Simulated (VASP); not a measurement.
A run of VASP 6.6.1 is set up as follows.

INCAR

```
  PREC = Accurate
  ENCUT = 520
  EDIFF = 1E-7
  ISMEAR = -1
  SIGMA = 0.02
  LREAL = False
  LASPH = True
  NELM = 60
  ALGO = Normal
  ISIF = 2
  LWAVE = False
  LCHARG = False
  LDIPOL = True
  IDIPOL = 3
  DIPOL = 0.5 0.5 0.315
  GGA = PE
  NBANDS = 20
```

File KPOINTS:

```
Automatic mesh
0
Gamma
  12 12 1
```

The input POSCAR:

```
SnO2
1.0
    3.1889330223      0.0000000000      0.0000000000
   -1.5944665111      2.7616970083      0.0000000000
    0.0000000000      0.0000000000     28.5336526072
Sn O
1 2
Direct
    0.0000000000      0.0000000000      0.3154170314
    0.3333333333      0.6666666667      0.3501534416
    0.6666666667      0.3333333333      0.2806806212
```

Potentials or basis: VASP PAW PBE potentials, release 64 (Sn_d, O).

Command:

```sh
$ cat potpaw_PBE.64/Sn_d/POTCAR potpaw_PBE.64/O/POTCAR > POTCAR
$ mpirun -np 1 vasp_std > vasp.out
```

(1) Predict the largest force.

(2) What does it give for the band gap on the k mesh?

Results:

(1) 0.594 eV/Å.

(2) 2.85 eV (least direct gap 3.50 eV).

Caveat: spin-orbit coupling is left out, which moves the levels of the heavy elements.

The PBE single point behind this (3 atoms in its input) took 4.8 min of wall time on one MPI rank of Intel Xeon 8259CL. The host was shared, so the time is rough.
